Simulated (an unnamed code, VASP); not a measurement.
**ReS: VASP beside the unnamed code**

The input POSCAR:

```
ReS
1.0
    0.0000000000      2.4331075965      2.4331075965
    2.4331075965      0.0000000000      2.4331075965
    2.4331075965      2.4331075965      0.0000000000
Re S
1 1
Direct
    0.0000000000      0.0000000000      0.0000000000
    0.5000000000      0.5000000000      0.5000000000
```

INCAR.step1

```
  PREC = Accurate
  ENCUT = 610
  ISMEAR = 0
  SIGMA = 0.1
  LREAL = F
  LASPH = T
  NELM = 120
  NBANDS = 18
  GGA = PE
  ALGO = Normal
  EDIFF = 1E-5
  LWAVE = T
  LCHARG = F
  GGA_COMPAT = F
```

INCAR.step2

```
  PREC = Accurate
  ENCUT = 610
  EDIFF = 1E-6
  ISMEAR = 0
  SIGMA = 0.1
  LREAL = F
  LASPH = T
  NELM = 120
  ALGO = Normal
  ISIF = 2
  LWAVE = F
  LCHARG = F
  METAGGA = R2SCAN
  LMIXTAU = T
  NBANDS = 18
  ISTART = 1
  GGA_COMPAT = F
```

File KPOINTS:

```
Automatic mesh
0
Gamma
  14 14 14
```

Input for the unnamed code:

```yaml
crystal:
  lattice:
    - [0.0, 2.4331075965, 2.4331075965]
    - [2.4331075965, 0.0, 2.4331075965]
    - [2.4331075965, 2.4331075965, 0.0]
  atoms:
    - { symbol: Re, position: [0.0, 0.0, 0.0] }
    - { symbol: S, position: [0.5, 0.5, 0.5] }
basis:
  ecutwfc: 500
kpoints:
  mp_grid: { grid: [14, 14, 14] }
hamiltonian:
  xc: r2scan
scf:
  occupations: { method: gaussian, width: 0.1 }
  lower_state_search: "off"
output:
  forces: true
  stress: true
  eigenvalues: true
  write_density: true
  write_potential: true
  elf: true
  volumetric_format: npy
```

Alike in both runs: task single point; functional r2SCAN; k mesh 14 × 14 × 14; occupations gaussian, width 0.1 eV; no spin polarisation.

|  | VASP | unnamed code |
| --- | --- | --- |
| version | VASP 6.6.1 | unnamed code |
| potentials or method | VASP PAW PBE potentials, release 64 (Re_sv_GW, S) | scalar-relativistic, plane waves, PAW |
| plane-wave cutoff (eV) | 610 | 500 |
| valence electrons in the cell | 21 | 21 |

|  | VASP | unnamed code | unnamed code less VASP |
| --- | --- | --- | --- |
| gap on the k mesh at the Fermi level (eV) | none | none | - |
| pressure (GPa) | 4.3 | 5.0 | +0.70 |

VASP's potentials were made for PBE, not for r2SCAN. A gap of «none» marks a metal or a gap that the smearing closes. With one functional, cell and mesh, what is left measures potentials, basis and numerics.

Neither program's run includes spin-orbit coupling.

Time and hardware:

|  | VASP | unnamed code |
| --- | --- | --- |
| wall time | not given | 3.8 s |
| run on | 1 core | 1 thread |
| processor | Intel Xeon Platinum 8259CL (Skylake/Cascade Lake) | Intel Xeon 6975P-C (Granite Rapids) |
| launch command | `mpirun -np 1 vasp_std > vasp.out` | `dft run input.yaml --threads 1 --pin off --max-ram 2560MiB --backend cpu --events-out ev --progress --plain --runs-dir out` |

Each run was timed once on a shared host, so it is rough. A time includes anything else that the run computed. The unnamed code was a development build.
